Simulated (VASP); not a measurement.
# InSb (F-43m) in VASP: settings compared

InSb is run at these levels: r2SCAN, PBE; tasks: single point, relaxation of cell and atoms.

Everything below comes from runs of VASP 6.6.1. Logs are shortened: lines on timing, memory, paths and dates and some standing lists are left out, and cuts for length are marked.

**1. The cell of the first run**

The structure is cubic, space group F-43m (No. 216). The conventional cell has a = 6.559 Å, b = 6.559 Å, c = 6.559 Å, α = 90.00°, β = 90.00°, γ = 90.00°. Within 3.7 Å of In (site symmetry -43m) lie 4 Sb at 2.84 Å. Sb (site symmetry -43m) has 4 In at 2.84 Å within 3.7 Å.

**2. Single point, r2SCAN**

Contents of POSCAR:

```
InSb
1.0
    0.0000000000      3.2795130081      3.2795130081
    3.2795130081      0.0000000000      3.2795130081
    3.2795130081      3.2795130081      0.0000000000
In Sb
1 1
Direct
    0.0000000000      0.0000000000      0.0000000000
    0.2500000000      0.2500000000      0.2500000000
```

Contents of INCAR.step1:

```
PREC = Accurate
ENCUT = 520
ISMEAR = -1
SIGMA = 0.02
LREAL = False
LASPH = True
NELM = 100
NBANDS = 16
GGA = PE
ALGO = Normal
EDIFF = 1E-4
LWAVE = True
LCHARG = False
```

Contents of INCAR.step2:

```
PREC = Accurate
ENCUT = 520
EDIFF = 1E-6
ISMEAR = -1
SIGMA = 0.02
LREAL = False
LASPH = True
NELM = 100
ALGO = Normal
ISIF = 2
LWAVE = False
LCHARG = False
METAGGA = R2SCAN
LMIXTAU = True
NBANDS = 16
ISTART = 1
```

Contents of KPOINTS:

```
regular mesh
0
Gamma
  6 6 6
```

Potentials or basis: VASP PAW PBE potentials, release 64 (In_d, Sb).

The run is started by

```bash
> cat potpaw_PBE.64/In_d/POTCAR potpaw_PBE.64/Sb/POTCAR > POTCAR
> cp INCAR.step1 INCAR
> mpirun -np 1 vasp_std > vasp.out
> cp INCAR.step2 INCAR
> mpirun -np 1 vasp_std > vasp.out
```

OUTCAR:

```text
PREC = Accurate
   ENCUT = 520
   EDIFF = 1E-6
   ISMEAR = -1
   LREAL = False
   LASPH = True
   NELM = 100
   ISIF = 2
   METAGGA = R2SCAN
   ISTART = 1

 ion  position               nearest neighbor table
   1  0.000  0.000  0.000-   2 2.84   2 2.84   2 2.84   2 2.84
   2  0.250  0.250  0.250-   1 2.84   1 2.84   1 2.84   1 2.84

  LATTYP: Found a face centered cubic cell.
 ALAT       =     6.5590260162

  Lattice vectors:

 A1 = (   0.0000000000,   3.2795130081,   3.2795130081)
 A2 = (   3.2795130081,   0.0000000000,   3.2795130081)
 A3 = (   3.2795130081,   3.2795130081,   0.0000000000)

Analysis of symmetry for initial positions (statically):
=====================================================================
 Subroutine PRICEL returns:
 Original cell was already a primitive cell.

 Routine SETGRP: Setting up the symmetry group for a
 face centered cubic supercell.

 Subroutine GETGRP returns: Found 24 space group operations
 (whereof 24 operations were pure point group operations)
 out of a pool of 48 trial point group operations.

The static configuration has the point symmetry T_d .

Analysis of symmetry for dynamics (positions and initial velocities):
=====================================================================
 Subroutine PRICEL returns:
 Original cell was already a primitive cell.

 Routine SETGRP: Setting up the symmetry group for a
 face centered cubic supercell.

 Subroutine GETGRP returns: Found 24 space group operations
 (whereof 24 operations were pure point group operations)
 out of a pool of 48 trial point group operations.

The dynamic configuration has the point symmetry T_d .

 Subroutine INISYM returns: Found 24 space group operations
 (whereof 24 operations are pure point group operations),
 and found     1 'primitive' translations

----------------------------------------------------------------------------------------

                                     Primitive cell

  volume of cell :      70.5437

  direct lattice vectors                    reciprocal lattice vectors
     0.000000000  3.279513008  3.279513008    -0.152461661  0.152461661  0.152461661
     3.279513008  0.000000000  3.279513008     0.152461661 -0.152461661  0.152461661
     3.279513008  3.279513008  0.000000000     0.152461661  0.152461661 -0.152461661

  length of vectors
     4.637931774  4.637931774  4.637931774     0.264071343  0.264071343  0.264071343

  position of ions in fractional coordinates (direct lattice)
     0.000000000  0.000000000  0.000000000
     0.250000000  0.250000000  0.250000000

  ion indices of the primitive-cell ions
   primitive index   ion index
                 1           1
                 2           2

----------------------------------------------------------------------------------------

 KPOINTS: regular mesh

Automatic generation of k-mesh.
 Grid dimensions read from file:
 generate k-points for:    6    6    6

 Generating k-lattice:

  Cartesian coordinates                     Fractional coordinates (reciprocal lattice)
    -0.025410277  0.025410277  0.025410277     0.166666667  0.000000000  0.000000000
     0.025410277 -0.025410277  0.025410277     0.000000000  0.166666667  0.000000000
     0.025410277  0.025410277 -0.025410277     0.000000000  0.000000000  0.166666667

  Length of vectors
     0.044011890  0.044011890  0.044011890

  Shift w.r.t. Gamma in fractional coordinates (k-lattice)
     0.000000000  0.000000000  0.000000000

 Subroutine IBZKPT returns following result:
 ===========================================

 Found     16 irreducible k-points:

 Following reciprocal coordinates:
            Coordinates               Weight
  0.000000  0.000000  0.000000      1.000000
  0.166667  0.000000  0.000000      8.000000
  0.333333  0.000000  0.000000      8.000000
  0.500000  0.000000  0.000000      4.000000
  0.166667  0.166667  0.000000      6.000000
  0.333333  0.166667  0.000000     24.000000
[... 8 lines left out ...]
 -0.333333  0.333333  0.166667     24.000000
 -0.333333  0.500000  0.166667     12.000000
   k-points           NKPTS =     16   k-points in BZ     NKDIM =     16   number of bands    NBANDS=     16
   number of dos      NEDOS =    301   number of ions     NIONS =      2
   total plane-waves  NPLWV =  46656
   dimension x,y,z NGX =    36 NGY =   36 NGZ =   36
   dimension x,y,z NGXF=    72 NGYF=   72 NGZF=   72
   ions per type =               1   1
   NGX,Y,Z   is equivalent  to a cutoff of  12.90, 12.90, 12.90 a.u.
   NGXF,Y,Z  is equivalent  to a cutoff of  25.81, 25.81, 25.81 a.u.
 SYSTEM =  unknown system
   PREC   = accura    normal or accurate (medium, high low for compatibility)
   ISTART =      1    job   : 0-new  1-cont  2-samecut
   ICHARG =      0    charge: 1-file 2-atom 10-const
   ISPIN  =      1    spin polarized calculation?
   LNONCOLLINEAR =      F non collinear calculations
   LSORBIT =      F    spin-orbit coupling
   LASPH  =      T    aspherical Exc in radial PAW
   ENCUT  =  520.0 eV  38.22 Ry    6.18 a.u.   8.62  8.62  8.62*2*pi/ulx,y,z
   NELM   =    100;   NELMIN=  2; NELMDL=  0     # of ELM steps
   EDIFF  = 0.1E-05   stopping-criterion for ELM
   LREAL  =      F    real-space projection
   EDIFFG = 0.1E-04   stopping-criterion for IOM
   NSW    =      0    number of steps for IOM
   IBRION =     -1    ionic relax: 0-MD 1-quasi-New 2-CG
   NFREE  =      0    steps in history (QN), initial steepest desc. (CG)
   ISIF   =      2    stress and relaxation
   ISYM   =      2    0-nonsym 1-usesym 2-fastsym
   POTIM  = 0.5000    time-step for ionic-motion
   TEBEG  =    0.0;   TEEND  =   0.0 temperature during run
   PSTRESS=    0.0 pullay stress
   NELECT =      18.0000    total number of electrons
   NUPDOWN=      -1.0000    fix difference up-down
   EMIN   =  10.00;   EMAX   =-10.00  energy-range for DOS
   EFERMI =   0.00;   METHOD = LEGACY
   ISMEAR =    -1;   SIGMA  =   0.02  broadening in eV -4-tet -1-fermi 0-gaus
   EFERMI_NEDOS =   21; number of points for ismear=-14 and -15
   IALGO  =     38    algorithm
   IMIX   =      4    mixing-type and parameters
     AMIX     =   0.40;   BMIX     =  1.00
     AMIX_MAG =   1.60;   BMIX_MAG =  1.00
  volume/ion in A,a.u.               =      35.27       238.03
  Fermi-wavevector in a.u.,A,eV,Ry     =   1.038356  1.962208 14.669575  1.078183
  Thomas-Fermi vector in A             =   2.172837
   LORBIT       =      0    0 simple, 1 ext, 2 COOP (PROOUT), +10 PAW based schemes
   METAGGA = R2SCAN    functional components
   LHFCALC =     F    Hartree Fock is set to
   AEXX    =    0.0000 exact exchange contribution
   IVDW    =     0    specifies the selected vdW correction
   LEPSILON=     F    determine dielectric tensor
   LRPA    =     F    only Hartree local field effects (RPA)
 non-spin polarized calculation
  energy-cutoff  :      520.00
  volume of cell :       70.54
 maximum number of plane-waves:      1917
 NGX is ok and might be reduce to    36

 number of electron      18.0000000 magnetization

 Free energy of the ion-electron system (eV)
  ---------------------------------------------------
  ext. energy  EPLUGINS =         0.00000000
  ---------------------------------------------------
  free energy    TOTEN  =       -48.74834495 eV

  energy without entropy =      -48.74793427  energy(sigma->0) =      -48.74813961

 E-fermi :   4.5668     XC(G=0):  -9.0752

 val. band max:        4.5541477517   @ k =   0.0000   0.0000   0.0000
 cond. band min:       5.3030198885   @ k =   0.5000   0.0000   0.0000
 fundamental gap:      0.7488721368
 Fermi energy:         4.5668299110

 k-point     1 :       0.0000    0.0000    0.0000
  band No.  band energies     occupation
      1     -10.4851      2.00000
      2     -10.4851      2.00000
      3     -10.4851      2.00000
      4     -10.3942      2.00000
      5     -10.3942      2.00000
      6      -6.3420      2.00000
[... 8 lines left out ...]
     15      13.1689      0.00000
     16      13.1689      0.00000

 k-point     2 :       0.1667    0.0000    0.0000
  band No.  band energies     occupation
      1     -10.4962      2.00000
      2     -10.4798      2.00000
      3     -10.4798      2.00000
      4     -10.3944      2.00000
      5     -10.3944      2.00000
      6      -6.0925      2.00000
[... 8 lines left out ...]
     15      12.2509      0.00000
     16      12.2509      0.00000

 k-point     3 :       0.3333    0.0000    0.0000
  band No.  band energies     occupation
      1     -10.5181      2.00000
      2     -10.4705      2.00000
      3     -10.4705      2.00000
      4     -10.3937      2.00000
      5     -10.3937      2.00000
      6      -5.4507      2.00000
[... 8 lines left out ...]
     15      12.6748      0.00000
     16      12.6748      0.00000

 k-point     4 :       0.5000    0.0000    0.0000
  band No.  band energies     occupation
      1     -10.5288      2.00000
      2     -10.4665      2.00000
      3     -10.4665      2.00000
      4     -10.3927      2.00000
      5     -10.3927      2.00000
      6      -4.9862      2.00000
[... 8 lines left out ...]
     15      14.1818      0.00000
     16      14.1818      0.00000
[... 172 lines left out ...]
 k-point    14 :       0.5000    0.3333    0.1667
  band No.  band energies     occupation
      1     -10.5383      2.00000
      2     -10.4602      2.00000
      3     -10.4549      2.00000
      4     -10.4018      2.00000
      5     -10.3903      2.00000
      6      -4.9270      2.00000
[... 8 lines left out ...]
     15      13.7723      0.00000
     16      15.2395      0.00000

 k-point    15 :      -0.3333    0.3333    0.1667
  band No.  band energies     occupation
      1     -10.5434      2.00000
      2     -10.4590      2.00000
      3     -10.4503      2.00000
      4     -10.4005      2.00000
      5     -10.3920      2.00000
      6      -4.5435      2.00000
[... 8 lines left out ...]
     15      14.6222      0.00000
     16      15.0373      0.00000

 k-point    16 :      -0.3333    0.5000    0.1667
  band No.  band energies     occupation
      1     -10.5518      2.00000
      2     -10.4530      2.00000
      3     -10.4444      2.00000
      4     -10.4057      2.00000
      5     -10.3893      2.00000
      6      -4.3568      2.00000
[... 8 lines left out ...]
     15      14.6663      0.00000
     16      15.4639      0.00000

------------------------ aborting loop because EDIFF is reached ----------------------------------------

  FORCE on cell =-STRESS in cart. coord.  units (eV):
  Direction    XX          YY          ZZ          XY          YZ          ZX
  --------------------------------------------------------------------------------------
  -------------------------------------------------------------------------------------
  Total       -0.0138540     -0.0138540     -0.0138540      0.0000000      0.0000000      0.0000000
  in kB       -0.3146495     -0.3146495     -0.3146495      0.0000000      0.0000000      0.0000000
  external PRESSURE =      -0.3146495 kB  Pullay stress =       0.0000000 kB

 VOLUME and BASIS-vectors are now :
 -----------------------------------------------------------------------------
  energy-cutoff  :      520.00
  volume of cell :       70.54
      direct lattice vectors                 reciprocal lattice vectors
     0.000000000  3.279513008  3.279513008    -0.152461661  0.152461661  0.152461661
     3.279513008  0.000000000  3.279513008     0.152461661 -0.152461661  0.152461661
     3.279513008  3.279513008  0.000000000     0.152461661  0.152461661 -0.152461661

 POSITION                                       TOTAL-FORCE (eV/Angst)
 -----------------------------------------------------------------------------------
      0.00000      0.00000      0.00000         0.000000      0.000000      0.000000
      1.63976      1.63976      1.63976        -0.000000     -0.000000     -0.000000
 -----------------------------------------------------------------------------------
    total drift:                               -0.000001     -0.000001     -0.000001

  FREE ENERGIE OF THE ION-ELECTRON SYSTEM (eV)
  ---------------------------------------------------
  free  energy   TOTEN  =       -48.7483449504 eV

  energy  without entropy=      -48.7479342718  energy(sigma->0) =      -48.74813961
```

Wall time 35 s (1 thread of Intel Xeon 6975P-C (Granite Rapids), shared host); peak memory 0.21 GiB.

Results:

```
Free energy            : -48.7483 eV
Pressure               : 0.0 GPa
Band gap on the k mesh : 0.01 eV
```

Levels at points of the mesh, in eV from the valence-band top:
```csv
k point,band 5,band 6,band 7,band 8,band 9,band 10,band 11,band 12,band 13,band 14
"(0.00, 0.00, 0.00)",-14.94,-10.88,0.00,0.00,0.00,0.01,3.22,3.22,3.22,6.14
"(0.50, 0.00, 0.00)",-14.93,-9.53,-5.60,-0.99,-0.99,0.76,4.09,4.09,6.48,8.65
"(0.50, 0.50, 0.00)",-14.93,-8.92,-5.91,-2.23,-2.23,1.57,1.63,8.51,8.51,9.18
```

Caveat: the smearing spreads over this small gap; semilocal functionals underestimate gaps, and a narrow one can read as zero; the PAW data sets were made with another functional, which shifts forces and pressure a little; spin-orbit coupling is left out, which moves the levels of the heavy elements.

**3. Relaxation of cell and atoms, PBE**

This run uses another cell than the first one, of 33.28 Å³/atom.

Contents of INCAR:

```
SYSTEM = InSb
PREC     = Accurate       ! precision mode
ENCUT    = 600            ! plane-wave cutoff, eV
EDIFF    = 1E-7           ! SCF threshold, eV
ISMEAR   = -1             ! smearing method
SIGMA    = 0.02           ! smearing width, eV
LREAL    = .False.        ! projectors in reciprocal space
LASPH    = .True.         ! aspherical terms in the spheres
NELM     = 80             ! most SCF steps
ALGO     = Normal         ! electronic algorithm
ISIF     = 3              ! what is computed and relaxed
LWAVE    = .False.        ! write WAVECAR
LCHARG   = .False.        ! write CHGCAR
GGA      = PE             ! functional
IBRION   = 2              ! ionic algorithm
NSW      = 80             ! ionic steps
EDIFFG   = -0.005         ! ionic threshold
```

Contents of KPOINTS:

```
Automatic mesh
0
Gamma
  6 6 6
  0 0 0
```

Contents of POSCAR:

```
InSb
1.0
    0.0000000000      3.2166492898      3.2166492898
    3.2166492898      0.0000000000      3.2166492898
    3.2166492898      3.2166492898      0.0000000000
In Sb
1 1
Direct
    0.0000000000      0.0000000000      0.0000000000
    0.2500000000      0.2500000000      0.2500000000
```

Potentials or basis: VASP PAW PBE potentials, release 64 (In_d, Sb).

The run is started by

```bash
> cat potpaw_PBE.64/In_d/POTCAR potpaw_PBE.64/Sb/POTCAR > POTCAR
> mpirun -np 1 vasp_std > vasp.out
```

Run time: 24 s. Hardware: 1 thread of Intel Xeon 6975P-C (Granite Rapids), shared host; peak memory 0.21 GiB.

The run converged. Its results:

```
Free energy                           : -6.9319 eV
Relaxed volume                        : 36.54 Å³/atom
Relaxed cell                          : a = 4.693 Å, b = 4.693 Å, c = 4.693 Å, α = 60.00°, β = 60.00°, γ = 60.00°
Space group after relaxing (to 0.1 Å) : F-43m (No. 216)
Energy gained by relaxing             : 40.5 meV/atom
Ionic steps                           : 3
Pressure after relaxing               : 0.0 GPa
Band gap on the k mesh                : zero (filled and empty bands touch)
```

The path:
```csv
step,energy change (eV),largest force (eV/Å),pressure (GPa),volume (Å³)
1,0.0000,0.0000,4.35,66.56
2,-0.0714,0.0000,-1.16,75.66
3,-0.0810,0.0000,0.02,73.08
```

Final structure:
```xyz
2
Lattice="0.0000 3.3183 3.3183 3.3183 0.0000 3.3183 3.3183 3.3183 0.0000" Properties=species:S:1:pos:R:3 pbc="T T T"
In    0.0000    0.0000    0.0000
Sb    1.6591    1.6591    1.6591
```

Levels at points of the mesh, in eV from the Fermi level:
```csv
k point,band 6,band 7,band 8,band 9,band 10,band 11,band 12,band 13
"(0.00, 0.00, 0.00)",-10.30,-0.61,-0.01,-0.01,-0.01,2.95,2.95,2.95
"(0.50, 0.00, 0.00)",-9.10,-5.32,-0.92,-0.92,0.40,3.78,3.78,6.10
"(0.50, 0.50, 0.00)",-8.58,-5.64,-2.05,-2.05,1.34,1.45,7.71,7.71
```

Caveat: semilocal functionals underestimate gaps, and a narrow one can read as zero; spin-orbit coupling is left out, which moves the levels of the heavy elements.

The gap in the log of VASP goes by the Fermi energy; the results here count the filled bands.